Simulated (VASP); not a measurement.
# CdS (P6_3mc) in VASP: further runs

The runs below take CdS through relaxation of cell and atoms, single point, with LDA.

Program: VASP 6.6.1. These are calculated values, not measurements. Logs are shortened: lines on timing, memory, paths and dates and some standing lists are left out, and cuts for length are marked.

### Step 1. The cell of the first run

The structure is hexagonal, space group P6_3mc (No. 186). Conventional cell: a = 4.073 Å, b = 4.073 Å, c = 6.639 Å, α = 90.00°, β = 90.00°, γ = 120.00°. Within 3.3 Å of Cd (site symmetry 3m) lie 4 S at 2.49 to 2.50 Å. Within 3.3 Å of S (site symmetry 3m) lie 4 Cd at 2.49 to 2.50 Å.

### Step 2. Relaxation of cell and atoms, LDA, target pressure 10 GPa, at which the enthalpy is minimised

INCAR

```
  PREC = Accurate
  ENCUT = 600
  EDIFF = 1E-6
  ISMEAR = 0
  SIGMA = 0.01
  LREAL = F
  LASPH = T
  NELM = 80
  ALGO = Normal
  ISIF = 3
  LWAVE = F
  LCHARG = F
  IBRION = 2
  NSW = 100
  EDIFFG = -0.002
  PSTRESS = 100.0
```

KPOINTS

```
regular mesh
0
Gamma
  6 6 4
```

POSCAR

```
CdS
1.0
    4.0734310710      0.0000000000      0.0000000000
   -2.0367155355      3.5276947880      0.0000000000
    0.0000000000      0.0000000000      6.6387229114
Cd S
2 2
Direct
    0.3333333333      0.6666666667     -0.0005218333
    0.6666666667      0.3333333333      0.4994781667
    0.3333333333      0.6666666667      0.3755218333
    0.6666666667      0.3333333333      0.8755218333
```

Potentials or basis: VASP PAW LDA potentials, release 64 (Cd, S).

Launch:

```console
cat potpaw_LDA.64/Cd/POTCAR potpaw_LDA.64/S/POTCAR > POTCAR
mpirun -np 1 vasp_std > vasp.out
```

OUTCAR:

```text
PREC = Accurate
   ENCUT = 600
   EDIFF = 1E-6
   ISMEAR = 0
   LREAL = F
   LASPH = T
   NELM = 80
   ISIF = 3
   IBRION = 2
   NSW = 100
   EDIFFG = -0.002
   PSTRESS = 100.0

 ion  position               nearest neighbor table
   1  0.333  0.667  0.999-   4 2.49   4 2.49   4 2.49   3 2.50
   2  0.667  0.333  0.499-   3 2.49   3 2.49   3 2.49   4 2.50
   3  0.333  0.667  0.376-   2 2.49   2 2.49   2 2.49   1 2.50
   4  0.667  0.333  0.876-   1 2.49   1 2.49   1 2.49   2 2.50

  LATTYP: Found a hexagonal cell.
 ALAT       =     4.0734310710
 C/A-ratio  =     1.6297619367

  Lattice vectors:

 A1 = (   4.0734310710,   0.0000000000,   0.0000000000)
 A2 = (  -2.0367155355,   3.5276947880,   0.0000000000)
 A3 = (   0.0000000000,   0.0000000000,   6.6387229114)

Analysis of symmetry for initial positions (statically):
=====================================================================
 Subroutine PRICEL returns:
 Original cell was already a primitive cell.

 Routine SETGRP: Setting up the symmetry group for a
 hexagonal supercell.

 Subroutine GETGRP returns: Found 12 space group operations
 (whereof  6 operations were pure point group operations)
 out of a pool of 24 trial point group operations.

The static configuration has the point symmetry C_3v.
 The point group associated with its full space group is C_6v.

Analysis of symmetry for dynamics (positions and initial velocities):
=====================================================================
 Subroutine PRICEL returns:
 Original cell was already a primitive cell.

 Routine SETGRP: Setting up the symmetry group for a
 hexagonal supercell.

 Subroutine GETGRP returns: Found 12 space group operations
 (whereof  6 operations were pure point group operations)
 out of a pool of 24 trial point group operations.

The dynamic configuration has the point symmetry C_3v.
 The point group associated with its full space group is C_6v.

 Subroutine INISYM returns: Found 12 space group operations
 (whereof  6 operations are pure point group operations),
 and found     1 'primitive' translations

----------------------------------------------------------------------------------------

                                     Primitive cell

  volume of cell :      95.3973

  direct lattice vectors                    reciprocal lattice vectors
     4.073431071  0.000000000  0.000000000     0.245493291  0.141735618  0.000000000
    -2.036715535  3.527694788  0.000000000     0.000000000  0.283471235  0.000000000
     0.000000000  0.000000000  6.638722911     0.000000000  0.000000000  0.150631381

  length of vectors
     4.073431071  4.073431071  6.638722911     0.283471235  0.283471235  0.150631381

  position of ions in fractional coordinates (direct lattice)
     0.333333333  0.666666667  0.999478167
     0.666666667  0.333333333  0.499478167
     0.333333333  0.666666667  0.375521833
     0.666666667  0.333333333  0.875521833

  ion indices of the primitive-cell ions
   primitive index   ion index
                 1           1
                 2           2
                 3           3
                 4           4

----------------------------------------------------------------------------------------

 KPOINTS: regular mesh

Automatic generation of k-mesh.
 Grid dimensions read from file:
 generate k-points for:    6    6    4

 Generating k-lattice:

  Cartesian coordinates                     Fractional coordinates (reciprocal lattice)
     0.040915549  0.023622603  0.000000000     0.166666667  0.000000000  0.000000000
     0.000000000  0.047245206  0.000000000     0.000000000  0.166666667  0.000000000
     0.000000000  0.000000000  0.037657845     0.000000000  0.000000000  0.250000000

  Length of vectors
     0.047245206  0.047245206  0.037657845

  Shift w.r.t. Gamma in fractional coordinates (k-lattice)
     0.000000000  0.000000000  0.000000000

 Subroutine IBZKPT returns following result:
 ===========================================

 Found     21 irreducible k-points:

 Following reciprocal coordinates:
            Coordinates               Weight
  0.000000  0.000000  0.000000      1.000000
  0.166667  0.000000  0.000000      6.000000
  0.333333  0.000000  0.000000      6.000000
  0.500000  0.000000  0.000000      3.000000
  0.166667  0.166667  0.000000      6.000000
  0.333333  0.166667  0.000000     12.000000
[... 13 lines left out ...]
  0.333333  0.166667  0.500000     12.000000
  0.333333  0.333333  0.500000      2.000000
   k-points           NKPTS =     21   k-points in BZ     NKDIM =     21   number of bands    NBANDS=     22
   number of dos      NEDOS =    301   number of ions     NIONS =      4
   total plane-waves  NPLWV =  69984
   dimension x,y,z NGX =    36 NGY =   36 NGZ =   54
   dimension x,y,z NGXF=    72 NGYF=   72 NGZF=  108
   ions per type =               2   2
   NGX,Y,Z   is equivalent  to a cutoff of  14.69, 14.69, 13.52 a.u.
   NGXF,Y,Z  is equivalent  to a cutoff of  29.38, 29.38, 27.05 a.u.
 SYSTEM =  unknown system
   PREC   = accura    normal or accurate (medium, high low for compatibility)
   ISTART =      0    job   : 0-new  1-cont  2-samecut
   ICHARG =      2    charge: 1-file 2-atom 10-const
   ISPIN  =      1    spin polarized calculation?
   LNONCOLLINEAR =      F non collinear calculations
   LSORBIT =      F    spin-orbit coupling
   LASPH  =      T    aspherical Exc in radial PAW
   ENCUT  =  600.0 eV  44.10 Ry    6.64 a.u.   8.14  8.14 13.26*2*pi/ulx,y,z
   NELM   =     80;   NELMIN=  2; NELMDL= -5     # of ELM steps
   EDIFF  = 0.1E-05   stopping-criterion for ELM
   LREAL  =      F    real-space projection
   EDIFFG = -.2E-02   stopping-criterion for IOM
   NSW    =    100    number of steps for IOM
   IBRION =      2    ionic relax: 0-MD 1-quasi-New 2-CG
   NFREE  =      1    steps in history (QN), initial steepest desc. (CG)
   ISIF   =      3    stress and relaxation
   ISYM   =      2    0-nonsym 1-usesym 2-fastsym
   POTIM  = 0.5000    time-step for ionic-motion
   TEBEG  =    0.0;   TEEND  =   0.0 temperature during run
   PSTRESS=  100.0 pullay stress
   NELECT =      36.0000    total number of electrons
   NUPDOWN=      -1.0000    fix difference up-down
   EMIN   =  10.00;   EMAX   =-10.00  energy-range for DOS
   EFERMI =   0.00;   METHOD = LEGACY
   ISMEAR =     0;   SIGMA  =   0.01  broadening in eV -4-tet -1-fermi 0-gaus
   EFERMI_NEDOS =   21; number of points for ismear=-14 and -15
   IALGO  =     38    algorithm
   IMIX   =      4    mixing-type and parameters
     AMIX     =   0.40;   BMIX     =  1.00
     AMIX_MAG =   1.60;   BMIX_MAG =  1.00
  volume/ion in A,a.u.               =      23.85       160.94
  Fermi-wavevector in a.u.,A,eV,Ry     =   1.183033  2.235609 19.042281  1.399568
  Thomas-Fermi vector in A             =   2.319276
   LORBIT       =      0    0 simple, 1 ext, 2 COOP (PROOUT), +10 PAW based schemes
   GGA     = CA    functional components
   LHFCALC =     F    Hartree Fock is set to
   AEXX    =    0.0000 exact exchange contribution
   IVDW    =     0    specifies the selected vdW correction
   LEPSILON=     F    determine dielectric tensor
   LRPA    =     F    only Hartree local field effects (RPA)
 conjugate gradient relaxation of ions
 non-spin polarized calculation
 Gauss-broadening in eV      SIGMA  =   0.01
  energy-cutoff  :      600.00
  volume of cell :       95.40
 maximum number of plane-waves:      3204
 NGX is ok and might be reduce to    36

--------------------------------------- Ionic step        1  -------------------------------------------

 number of electron      35.9999997 magnetization

 Free energy of the ion-electron system (eV)
  ---------------------------------------------------
  ext. energy  EPLUGINS =         0.00000000
  ---------------------------------------------------
  free energy    TOTEN  =       -14.81443951 eV

  energy without entropy =      -14.81443951  energy(sigma->0) =      -14.81443951

 E-fermi :   1.5672     XC(G=0):  -9.7601

 val. band max:        1.4825142655   @ k =   0.0000   0.0000   0.0000
 cond. band min:       2.5376169331   @ k =   0.0000   0.0000   0.0000
 fundamental gap:      1.0551026676
 Fermi energy:         1.5671720243

 k-point     1 :       0.0000    0.0000    0.0000
  band No.  band energies     occupation
      1     -11.1326      2.00000
      2     -10.6442      2.00000
      3      -6.4388      2.00000
      4      -6.4277      2.00000
      5      -6.4277      2.00000
      6      -6.3340      2.00000
[... 625 lines left out ...]
  FREE ENERGIE OF THE ION-ELECTRON SYSTEM (eV)
  ---------------------------------------------------
  free  energy   TOTEN  =       -14.5370047824 eV

  energy  without entropy=      -14.5370047824  energy(sigma->0) =      -14.53700478

  enthalpy is  TOTEN    =        -9.1701611094 eV   P V=        5.3668436729

[... ionic steps 4 to 9 ...]

--------------------------------------- Ionic step       10  -------------------------------------------

 number of electron      35.9999997 magnetization

------------------------ aborting loop because EDIFF is reached ----------------------------------------

  FORCE on cell =-STRESS in cart. coord.  units (eV):
  Direction    XX          YY          ZZ          XY          YZ          ZX
  --------------------------------------------------------------------------------------
  -------------------------------------------------------------------------------------
  Total        5.3396031      5.3396031      5.3659772      0.0000000      0.0000000     -0.0000000
  in kB       99.6975888     99.6975888    100.1900284      0.0000000      0.0000000     -0.0000000
  external PRESSURE =      -0.1382647 kB  Pullay stress =     100.0000000 kB
[... 65 lines left out ...]
  enthalpy is  TOTEN    =        -9.1705005243 eV   P V=        5.3557843274

--------------------------------------- Ionic step       12  -------------------------------------------

 number of electron      35.9999997 magnetization

 Free energy of the ion-electron system (eV)
  ---------------------------------------------------
  ext. energy  EPLUGINS =         0.00000000
  ---------------------------------------------------
  free energy    TOTEN  =       -14.52521035 eV

  energy without entropy =      -14.52521035  energy(sigma->0) =      -14.52521035

 E-fermi :   2.6079     XC(G=0): -10.2584

 val. band max:        2.5423866593   @ k =   0.0000   0.0000   0.0000
 cond. band min:       3.8193252939   @ k =   0.0000   0.0000   0.0000
 fundamental gap:      1.2769386346
 Fermi energy:         2.6079494286

 k-point     1 :       0.0000    0.0000    0.0000
  band No.  band energies     occupation
      1     -10.8538      2.00000
      2     -10.2522      2.00000
      3      -5.9258      2.00000
      4      -5.8972      2.00000
      5      -5.8972      2.00000
      6      -5.7749      2.00000
[... 545 lines left out ...]
  FREE ENERGIE OF THE ION-ELECTRON SYSTEM (eV)
  ---------------------------------------------------
  free  energy   TOTEN  =       -14.5252103498 eV

  energy  without entropy=      -14.5252103498  energy(sigma->0) =      -14.52521035

  enthalpy is  TOTEN    =        -9.1705052199 eV   P V=        5.3547051300

 reached required accuracy - stopping structural energy minimisation
```

Run time: 2.4 min. Hardware: 1 thread of Intel Xeon 6975P-C (Granite Rapids), shared host; peak memory 0.23 GiB.

Results:

```
Free energy                                                : -14.5252 eV
Relaxed volume                                             : 21.45 Å³/atom
Relaxed cell                                               : a = 3.925 Å, b = 3.925 Å, c = 6.431 Å, α = 90.00°, β = 90.00°, γ = 120.00°
Space group after relaxing (to 0.1 Å)                      : P6_3mc (No. 186)
Energy change on relaxing (the run minimises the enthalpy) : +72.3 meV/atom
Ionic steps                                                : 12
Pressure after relaxing                                    : 10.0 GPa
Band gap on the k mesh                                     : 1.28 eV
```

Step by step:
```
step  energy change (eV)  largest force (eV/Å)  pressure (GPa)  volume (Å³)
   1              0.0000                0.0022            0.53        95.40
   2              1.1810                0.0357           24.57        77.22
   3              0.2774                0.0155            9.78        85.99
   4              0.2886                0.0159           10.00        85.80
   5              0.2886                0.0075           10.00        85.80
   6              0.2887                0.0059           10.00        85.80
   7              0.2887                0.0059           10.00        85.80
   8              0.2886                0.0059           10.00        85.80
   9              0.2884                0.0058            9.99        85.81
  10              0.2881                0.0058            9.99        85.81
  11              0.2882                0.0059            9.98        85.81
  12              0.2892                0.0002           10.00        85.79
```

Final structure:
```
CELL_PARAMETERS angstrom
3.92475 0.00000 0.00000
-1.96238 3.39894 0.00000
0.00000 0.00000 6.43118
ATOMIC_POSITIONS crystal
Cd 0.33333 0.66667 0.00042
Cd 0.66667 0.33333 0.50042
S 0.33333 0.66667 0.37458
S 0.66667 0.33333 0.87458
```

Levels at points of the mesh, in eV from the valence-band top:
```
           k point  band 16  band 17  band 18  band 19  band 20  band 21
(0.00, 0.00, 0.00)    -0.10     0.00     0.00     1.28     2.78     6.24
(0.50, 0.00, 0.00)    -2.49    -1.80    -1.01     3.62     3.78     4.76
(0.00, 0.00, 0.50)    -0.53    -0.53    -0.53     2.92     2.92     6.10
(0.50, 0.00, 0.50)    -1.79    -1.79    -1.79     3.23     3.23     5.23
```

Caveat: the cell is relaxed towards a set pressure, so the run minimises the enthalpy, not the energy. Zero-point motion and thermal expansion aren't in these numbers.

(Part 1 of 2 ends here.)
